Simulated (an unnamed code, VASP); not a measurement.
**SiSbTe3: VASP beside the unnamed code**

File INCAR:

```
SYSTEM = SiSbTe3
PREC     = Accurate       ! precision mode
ENCUT    = 600            ! plane-wave cutoff, eV
EDIFF    = 1E-6           ! SCF threshold, eV
ISMEAR   = 0              ! smearing method
SIGMA    = 0.1            ! smearing width, eV
LREAL    = .False.        ! projectors in reciprocal space
LASPH    = .True.         ! aspherical terms in the spheres
NELM     = 60             ! most SCF steps
ALGO     = Normal         ! electronic algorithm
ISIF     = 3              ! what is computed and relaxed
LWAVE    = .False.        ! write WAVECAR
LCHARG   = .False.        ! write CHGCAR
GGA      = PE             ! functional
IBRION   = 2              ! ionic algorithm
NSW      = 90             ! ionic steps
EDIFFG   = -0.04          ! ionic threshold
```

File KPOINTS:

```
regular mesh
0
Gamma
  6 6 4
  0 0 0
```

File POSCAR:

```
SiSbTe3
1.0
    5.0668498100      0.0000000000      0.0000000000
   -2.5334249000      4.3880206500      0.0000000000
    0.0000000000      0.0000000000      6.0812401700
Si Sb Te
1 1 3
Direct
    0.0000000000      0.0000000000      0.5000000000
    0.3333333300      0.6666666700      0.0000000000
    0.6666666700      0.3333333300      0.2489190000
    0.6666666700      0.3333333300      0.7510810000
    0.0000000000      0.0000000000      0.0000000000
```

Input for the unnamed code:

```yaml
crystal:
  lattice:
    - [5.06684981, 0.0, 0.0]
    - [-2.5334249, 4.38802065, 0.0]
    - [0.0, 0.0, 6.08124017]
  atoms:
    - { symbol: Si, position: [0.0, 0.0, 0.5] }
    - { symbol: Sb, position: [0.33333333, 0.66666667, 0.0] }
    - { symbol: Te, position: [0.66666667, 0.33333333, 0.248919] }
    - { symbol: Te, position: [0.66666667, 0.33333333, 0.751081] }
    - { symbol: Te, position: [0.0, 0.0, 0.0] }
basis:
  ecutwfc: 420
kpoints:
  mp_grid: { grid: [6, 6, 4] }
hamiltonian:
  xc: pbe
scf:
  occupations: { method: gaussian, width: 0.1 }
  lower_state_search: "off"
output:
  forces: true
  stress: true
  eigenvalues: true
relax:
  adjacent_minimum: "off"
  f_tol: 0.04
  max_steps: 70
  cell: { stress_tol: 0.4 }
```

Change from the starting cell: species swapped into the GaFe3As type (P-6m2, No. 187).

Alike in both runs: task relaxation of cell and atoms; functional PBE; k mesh 6 × 6 × 4; occupations gaussian, width 0.1 eV; no spin polarisation.

```csv
,VASP,unnamed code
version,VASP 6.6.1,unnamed code
potentials or method,"VASP PAW PBE potentials, release 64 (Si, Sb, Te)","scalar-relativistic, plane waves, PAW"
plane-wave cutoff (eV),600,420
valence electrons in the cell,27,67
```

```csv
,VASP,unnamed code,unnamed code less VASP
"gap on the k mesh at the Fermi level, each at its own relaxed structure (eV)",none,none,-
relaxed volume (Å³/atom),30.54,30.55,+0.010
relaxed length of the cell vector where the two differ most in proportion (Å),6.154,6.232,+0.0781
```

A gap of «none» marks a metal or a gap that the smearing closes. VASP's potentials hold 27 valence electrons a cell and the unnamed code's 67, so a difference there can come from the potentials and not from the codes.

Neither program's run includes spin-orbit coupling.

Time and hardware:

|  | VASP | unnamed code |
| --- | --- | --- |
| wall time | not given | 16 s |
| run on | 1 core | 1 thread |
| processor | AMD EPYC 7R43 (Zen 3) | AMD EPYC 9R45 (Zen 5) |
| launch command | `mpirun -np 1 vasp_std > vasp.out` | `dft run input.yaml --threads 1 --pin off --max-ram 2560MiB --backend cpu --events-out ev --progress --plain --runs-dir out` |

Each time is that of a single run on a shared host, so it is rough. The unnamed code's time covers its whole relaxation, of 5 steps. The unnamed code was a development build. These times show the scale of the cost.
